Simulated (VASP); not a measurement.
# TiSi14Ni16 (a cell with a defect) in VASP: single point with PBEsol

Aim: the single point of TiSi14Ni16 (a cell with a defect) with PBEsol.

Everything below comes from runs of VASP 6.6.1. Logs are shortened: lines on timing, memory, paths and dates and some standing lists are left out, and cuts for length are marked.

### Step 1. The cell of the first run

The cell holds a defect, 31 atoms: a = 8.324 Å, b = 8.324 Å, c = 8.324 Å, α = 103.76°, β = 131.83°, γ = 95.47°.

### Step 2. Single point, PBEsol

Input file INCAR:

```
SYSTEM = TiSi14Ni16
  ALGO = Normal
  EDIFF = 1E-6
  ENCUT = 520
  GGA = PS
  GGA_COMPAT = .False.
  ISIF = 2
  ISMEAR = 1
  LASPH = .True.
  LCHARG = .False.
  LREAL = Auto
  LWAVE = .False.
  NBANDS = 135
  NELM = 120
  PREC = Accurate
  SIGMA = 0.1
```

Input file KPOINTS:

```
k-points
0
Gamma
  3 2 3
  0 0 0
```

Input file POSCAR:

```
TiSi14Ni16
1.0
   -5.1384090900      3.3970616900      5.5985037400
    5.1384090900     -3.3970616900      5.5985037400
    5.1384090900      3.3970616900     -5.5985037400
Si Ti Ni
14 1 16
Direct
    0.1763843400      0.2036559300      0.7880413200
    0.1705023200      0.7158673900      0.2930617400
    0.6617155800      0.1931979400      0.2792734300
    0.3386594800      0.3072994900      0.2232766000
    0.8236213700      0.2973218800      0.7140250700
    0.8278445700      0.7853926900      0.2049372900
    0.3246421500      0.1200600900      0.5269516400
    0.3249651600      0.6146703200      0.0428910800
    0.8339775500      0.1163281600      0.0309683300
    0.8348165000      0.6216059600      0.5433087400
    0.1657685200      0.3842135800      0.4710071400
    0.1652204600      0.8794090700      0.9578329300
    0.6753091700      0.3794075700      0.9746555600
    0.6756264200      0.8857756900      0.4594719500
    0.4890654600      0.7503301000      0.7465639200
    0.4741435800      0.0912888200      0.8755928000
    0.4776450700      0.6097907700      0.3975956200
    0.9641107300      0.0936967700      0.3726163900
    0.9669332100      0.6024255600      0.8846788400
    0.0362556200      0.4070390400      0.1295249600
    0.0335335700      0.8983312700      0.6162644100
    0.5254309500      0.4088155600      0.6266266800
    0.5222630700      0.8909924000      0.1046649700
    0.0205506500      0.4055424500      0.6261317700
    0.0193533900      0.9102643700      0.1190749500
    0.5411232800      0.4049450700      0.1462135200
    0.5405433500      0.9424100300      0.6162449200
    0.4594065300      0.0952732900      0.3563884300
    0.4613190700      0.5577028200      0.8883263300
    0.9794829100      0.0955157900      0.8755521400
    0.9798547300      0.5915748800      0.3810860400
```

Potentials or basis: VASP PAW PBE potentials, release 64 (Si, Ti_sv, Ni).

The run is started by

```console
cat potpaw_PBE.64/Si/POTCAR potpaw_PBE.64/Ti_sv/POTCAR potpaw_PBE.64/Ni/POTCAR > POTCAR
mpirun -np 1 vasp_std > vasp.out
```

OUTCAR:

```text
SYSTEM = TiSi14Ni16
   EDIFF = 1E-6
   ENCUT = 520
   GGA = PS
   ISIF = 2
   ISMEAR = 1
   LASPH = .True.
   LREAL = Auto
   NELM = 120
   PREC = Accurate

 ion  position               nearest neighbor table
   1  0.176  0.204  0.788-  21 2.31  24 2.34  26 2.34  30 2.38  16 2.43  18 2.44   4 2.73   5 2.80
                             7 3.12
   2  0.171  0.716  0.293-  25 2.32  20 2.34  27 2.39  31 2.39  19 2.41  17 2.43   6 2.60  15 2.71
                             7 3.08   8 3.11
   3  0.662  0.193  0.279-  26 2.26  23 2.29  28 2.31  24 2.33  18 2.39  16 2.42   4 2.72   5 2.73
[... 43 lines left out ...]
  25  0.019  0.910  0.119-   2 2.32  12 2.33   9 2.34   6 2.39   7 2.42  19 2.61  18 2.63  30 2.70
                            28 2.74
  26  0.541  0.405  0.146-   3 2.26   4 2.31  13 2.32   1 2.34  10 2.39  29 2.49   8 2.50  16 2.73
                            17 2.74  31 2.74
  27  0.541  0.942  0.616-  14 2.23   7 2.28  15 2.29   9 2.38   2 2.39  28 2.51  30 2.63  16 2.64
                            17 2.70
  28  0.459  0.095  0.356-   4 2.27   3 2.31   7 2.31   5 2.34  12 2.39  14 2.50  27 2.51  22 2.73
                            23 2.74  25 2.74
  29  0.461  0.558  0.888-   8 2.22  13 2.28  15 2.28   6 2.38  11 2.40  26 2.49  24 2.64  22 2.64
                            23 2.71
  30  0.979  0.096  0.876-   9 2.28   4 2.33   5 2.34   1 2.38  12 2.41  14 2.46  27 2.63  20 2.69
                            25 2.70  21 2.70
  31  0.980  0.592  0.381-   6 2.32  10 2.33  11 2.35   2 2.39  13 2.42  21 2.61  20 2.62  24 2.71
                            26 2.74  15 2.96

  LATTYP: Found a body centered orthorhombic cell.
 ALAT       =     6.7941233800
 B/A-ratio  =     1.5126039969
 C/A-ratio  =     1.6480430004

  Lattice vectors:

 A1 = (   5.1384090900,   3.3970616900,   5.5985037400)
 A2 = (  -5.1384090900,  -3.3970616900,   5.5985037400)
 A3 = (   5.1384090900,  -3.3970616900,  -5.5985037400)

Analysis of symmetry for initial positions (statically):
=====================================================================
 Subroutine PRICEL returns:
 Original cell was already a primitive cell.

 Routine SETGRP: Setting up the symmetry group for a
 body centered orthorhombic supercell.

 Subroutine GETGRP returns: Found  1 space group operations
 (whereof  1 operations were pure point group operations)
 out of a pool of  8 trial point group operations.

The static configuration has the point symmetry C_1 .

Analysis of symmetry for dynamics (positions and initial velocities):
=====================================================================
 Subroutine PRICEL returns:
 Original cell was already a primitive cell.

 Routine SETGRP: Setting up the symmetry group for a
 body centered orthorhombic supercell.

 Subroutine GETGRP returns: Found  1 space group operations
 (whereof  1 operations were pure point group operations)
 out of a pool of  8 trial point group operations.

The dynamic configuration has the point symmetry C_1 .

 Subroutine INISYM returns: Found  1 space group operations
 (whereof  1 operations are pure point group operations),
 and found     1 'primitive' translations

----------------------------------------------------------------------------------------

                                     Primitive cell

  volume of cell :     390.8986

  direct lattice vectors                    reciprocal lattice vectors
    -5.138409090  3.397061690  5.598503740     0.000000000  0.147186023  0.089309577
     5.138409090 -3.397061690  5.598503740     0.097306382  0.000000000  0.089309577
     5.138409090  3.397061690 -5.598503740     0.097306382  0.147186023  0.000000000

  length of vectors
     8.323852487  8.323852487  8.323852487     0.172162498  0.132078509  0.176443355

  position of ions in fractional coordinates (direct lattice)
     0.176384340  0.203655930  0.788041320
     0.170502320  0.715867390  0.293061740
     0.661715580  0.193197940  0.279273430
     0.338659480  0.307299490  0.223276600
     0.823621370  0.297321880  0.714025070
     0.827844570  0.785392690  0.204937290
[... 23 lines left out ...]
     0.979482910  0.095515790  0.875552140
[... 62 lines left out ...]
|           W WW W  AAAAAA  RRRRR   N  N N  II  N  N N  G  GGG   !            |
|           WW  WW  A    A  R   R   N   NN  II  N   NN  G    G                |
|           W    W  A    A  R    R  N    N  II  N    N   GGGG   !!!           |
|                                                                             |
|     Your reciprocal lattice and k-lattice belong to different lattice       |
|     classes:                                                                |
|                                                                             |
|        The reciprocal lattice is face-centered orthorhombic,                |
|        whereas your k-lattice is triclinic.                                 |
|                                                                             |
|     Results are often still useful ...                                      |
|                                                                             |
 -----------------------------------------------------------------------------

 WARNING: IBZKPT: internal override: KBLOWUP is changed to .FALSE.
      ... skipping the blow-up phase ...

 Subroutine IBZKPT returns following result:
 ===========================================

 Found     10 irreducible k-points:

 Following reciprocal coordinates:
            Coordinates               Weight
  0.000000  0.000000  0.000000      1.000000
  0.333333 -0.000000  0.000000      2.000000
 -0.000000  0.500000  0.000000      1.000000
  0.333333  0.500000  0.000000      2.000000
  0.000000 -0.000000  0.333333      2.000000
  0.333333 -0.000000  0.333333      2.000000
 -0.333333  0.000000  0.333333      2.000000
  0.000000  0.500000  0.333333      2.000000
  0.333333  0.500000  0.333333      2.000000
 -0.333333  0.500000  0.333333      2.000000
   k-points           NKPTS =     10   k-points in BZ     NKDIM =     10   number of bands    NBANDS=    135
   number of dos      NEDOS =    301   number of ions     NIONS =     31
   total plane-waves  NPLWV = 262144
   dimension x,y,z NGX =    64 NGY =   64 NGZ =   64
   dimension x,y,z NGXF=   128 NGYF=  128 NGZF=  128
   ions per type =              14   1  16
   NGX,Y,Z   is equivalent  to a cutoff of  12.78, 12.78, 12.78 a.u.
   NGXF,Y,Z  is equivalent  to a cutoff of  25.56, 25.56, 25.56 a.u.
 SYSTEM =  TiSi14Ni16
   PREC   = accura    normal or accurate (medium, high low for compatibility)
   ISTART =      0    job   : 0-new  1-cont  2-samecut
   ICHARG =      2    charge: 1-file 2-atom 10-const
   ISPIN  =      1    spin polarized calculation?
   LNONCOLLINEAR =      F non collinear calculations
   LSORBIT =      F    spin-orbit coupling
   LASPH  =      T    aspherical Exc in radial PAW
   ENCUT  =  520.0 eV  38.22 Ry    6.18 a.u.  15.48 15.48 15.48*2*pi/ulx,y,z
   NELM   =    120;   NELMIN=  2; NELMDL= -5     # of ELM steps
   EDIFF  = 0.1E-05   stopping-criterion for ELM
   LREAL  =      T    real-space projection
   EDIFFG = 0.1E-04   stopping-criterion for IOM
   NSW    =      0    number of steps for IOM
[... 5 lines left out ...]
   TEBEG  =    0.0;   TEEND  =   0.0 temperature during run
   PSTRESS=    0.0 pullay stress
   NELECT =     228.0000    total number of electrons
   NUPDOWN=      -1.0000    fix difference up-down
   EMIN   =  10.00;   EMAX   =-10.00  energy-range for DOS
   EFERMI =   0.00;   METHOD = LEGACY
   ISMEAR =     1;   SIGMA  =   0.10  broadening in eV -4-tet -1-fermi 0-gaus
   EFERMI_NEDOS =   21; number of points for ismear=-14 and -15
   IALGO  =     38    algorithm
   IMIX   =      4    mixing-type and parameters
     AMIX     =   0.40;   BMIX     =  1.00
     AMIX_MAG =   1.60;   BMIX_MAG =  1.00
  volume/ion in A,a.u.               =      12.61        85.09
  Fermi-wavevector in a.u.,A,eV,Ry     =   1.367829  2.584822 25.455898  1.870956
  Thomas-Fermi vector in A             =   2.493847
   LORBIT       =      0    0 simple, 1 ext, 2 COOP (PROOUT), +10 PAW based schemes
   GGA     = PS    functional components
   LHFCALC =     F    Hartree Fock is set to
   AEXX    =    0.0000 exact exchange contribution
   IVDW    =     0    specifies the selected vdW correction
   LEPSILON=     F    determine dielectric tensor
   LRPA    =     F    only Hartree local field effects (RPA)
 non-spin polarized calculation
 Methfessel and Paxton  Order N= 1 SIGMA  =   0.10
  energy-cutoff  :      520.00
  volume of cell :      390.90
 maximum number of plane-waves:     10544
 NGX is ok and might be reduce to    64
   NGX = 31   NGY = 31   NGZ = 31

 number of electron     228.0000003 magnetization

 Free energy of the ion-electron system (eV)
  ---------------------------------------------------
  ext. energy  EPLUGINS =         0.00000000
  ---------------------------------------------------
  free energy    TOTEN  =      -202.71818068 eV

  energy without entropy =     -202.72241046  energy(sigma->0) =     -202.71959061

 E-fermi :   9.4655     XC(G=0): -12.1682

 val. band max:        9.4615736072   @ k =   0.0000   0.0000   0.0000
 cond. band min:       9.5331035144   @ k =   0.3333   0.5000   0.3333
 fundamental gap:      0.0715299072
 Fermi energy:         9.4654933960

 k-point     1 :       0.0000    0.0000    0.0000
  band No.  band energies     occupation
      1     -47.7020      2.00000
      2     -24.1162      2.00000
      3     -24.0442      2.00000
      4     -24.0145      2.00000
      5      -2.9278      2.00000
      6      -1.2725      2.00000
[... 1279 lines left out ...]
    125      11.3760     -0.00000
    126      11.5736      0.00000
 [bands above 126 left out]

------------------------ aborting loop because EDIFF is reached ----------------------------------------

  FORCE on cell =-STRESS in cart. coord.  units (eV):
  Direction    XX          YY          ZZ          XY          YZ          ZX
  --------------------------------------------------------------------------------------
  -------------------------------------------------------------------------------------
  Total      -21.1127743    -21.4970965    -12.1177012     -2.1745586     -6.3867076     -0.4874041
  in kB      -86.5350027    -88.1102255    -49.6668647     -8.9128712    -26.1772211     -1.9977250
  external PRESSURE =     -74.7706977 kB  Pullay stress =       0.0000000 kB

 VOLUME and BASIS-vectors are now :
 -----------------------------------------------------------------------------
  energy-cutoff  :      520.00
  volume of cell :      390.90
      direct lattice vectors                 reciprocal lattice vectors
    -5.138409090  3.397061690  5.598503740     0.000000000  0.147186023  0.089309577
     5.138409090 -3.397061690  5.598503740     0.097306382  0.000000000  0.089309577
     5.138409090  3.397061690 -5.598503740     0.097306382  0.147186023  0.000000000

 POSITION                                       TOTAL-FORCE (eV/Angst)
 -----------------------------------------------------------------------------------
      4.18941      2.58438     -2.28420        -0.048931     -0.000189      0.008167
      4.30818     -0.85709      3.32164        -0.068517      0.002550      0.025846
     -0.97241      2.54029      3.22272        -0.056730     -0.002223      0.015886
      0.98615      0.86502      2.36639         0.063269      0.001893     -0.013400
      0.96461      4.21346      2.27813         0.051530      0.000133     -0.011827
      0.83492      0.84040      7.88437         0.060396     -0.016434     -0.024653
[... 23 lines left out ...]
     -0.04324      5.97720      1.11660         0.007839     -0.011128     -0.007253
     -0.03696      2.61358      6.66414        -0.039420     -0.033505     -0.019835
 -----------------------------------------------------------------------------------
    total drift:                               -0.006537     -0.008469     -0.001984

  FREE ENERGIE OF THE ION-ELECTRON SYSTEM (eV)
  ---------------------------------------------------
  free  energy   TOTEN  =      -202.7181806762 eV

  energy  without entropy=     -202.7224104631  energy(sigma->0) =     -202.71959061
```

Run time: 72 min. Hardware: 1 thread of Intel Xeon 8259CL, shared host; peak memory 0.78 GiB.

Results:

* Free energy: -202.7182 eV
* Pressure: -7.5 GPa
* Largest force: 0.096 eV/Å
* Band gap on the k mesh: zero (bands 114 and 115 overlap by 0.03 eV)

Forces on the atoms (eV/Å):
```
Si  -0.049  0.000  0.008
Si  -0.069  0.003  0.026
Si  -0.057 -0.002  0.016
Si   0.063  0.002 -0.013
Si   0.052  0.000 -0.012
Si   0.060 -0.016 -0.025
Si  -0.085  0.015 -0.015
Si  -0.055  0.002 -0.030
Si  -0.071 -0.009 -0.014
Si  -0.074 -0.004 -0.028
Si   0.077 -0.005  0.018
Si   0.071 -0.003  0.029
Si   0.078 -0.001  0.011
Si   0.096  0.006 -0.003
Ti  -0.002 -0.001  0.017
Ni   0.012  0.007  0.049
Ni  -0.009 -0.048  0.015
Ni  -0.009 -0.008  0.014
Ni  -0.032  0.061  0.025
Ni   0.021  0.001 -0.006
Ni   0.027 -0.041 -0.034
Ni  -0.013 -0.019 -0.052
Ni   0.026  0.051  0.004
Ni  -0.005  0.012  0.009
Ni   0.015  0.043  0.016
Ni  -0.012 -0.024  0.018
Ni  -0.003  0.008 -0.017
Ni   0.014  0.032 -0.020
Ni  -0.037 -0.015  0.023
Ni   0.008 -0.011 -0.007
Ni  -0.039 -0.034 -0.020
```

Levels at points of the mesh, in eV from the Fermi level:
```
           k point  band 110  band 111  band 112  band 113  band 114  band 115  band 116  band 117  band 118  band 119
(0.00, 0.00, 0.00)     -0.75     -0.48     -0.43     -0.14      0.00      0.39      0.63      0.79      0.81      0.91
(0.00, 0.50, 0.00)     -0.98     -0.68     -0.62     -0.19     -0.14      0.30      0.58      0.62      0.91      0.95
```

Caveat: the k points lie up to 0.41 Å⁻¹ apart; the PAW data sets were made with another functional, which shifts forces and pressure a little.

The gap in the log of VASP goes by the Fermi energy; the results here count the filled bands.